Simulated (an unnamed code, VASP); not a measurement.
## Cs in VASP and in the unnamed code

```
Cs
1.0
     5.57633    0.00000    0.00000
    -2.78817    4.82925    0.00000
     0.00000    0.00000    9.02523
Cs
2
Direct
  0.33333 0.66667 0.25000
  0.66667 0.33333 0.75000
```

Change from the starting cell: volume scaled by 1.04.

Alike in both runs: task single point; functional PBE; k mesh 12 × 12 × 6; occupations fermi-dirac, width 0.05 eV; no spin polarisation.

```csv
,VASP,unnamed code
version,VASP 6.6.1,unnamed code
potentials or method,"VASP PAW PBE potentials, release 64 (Cs_sv), cutoff 520 eV","all-electron LAPW, scalar-relativistic"
```

```csv
,VASP,unnamed code,unnamed code less VASP
pressure (GPa),-0.1,-0.1,+0.01
```

The unnamed code ran all-electron here, and VASP with PAW potentials.

Neither program's run includes spin-orbit coupling.

How long it took:

- unnamed code: 6.7 s of wall time on 1 thread (processor not recorded), started by `dft run input.yaml --threads 1 --pin off --max-ram 2048MiB --backend cpu --events-out ev --progress --plain --runs-dir out`.

Each run was timed once on a shared host, so it is rough. A time includes anything else that the run computed. The unnamed code was a development build. These times show the scale of the cost.
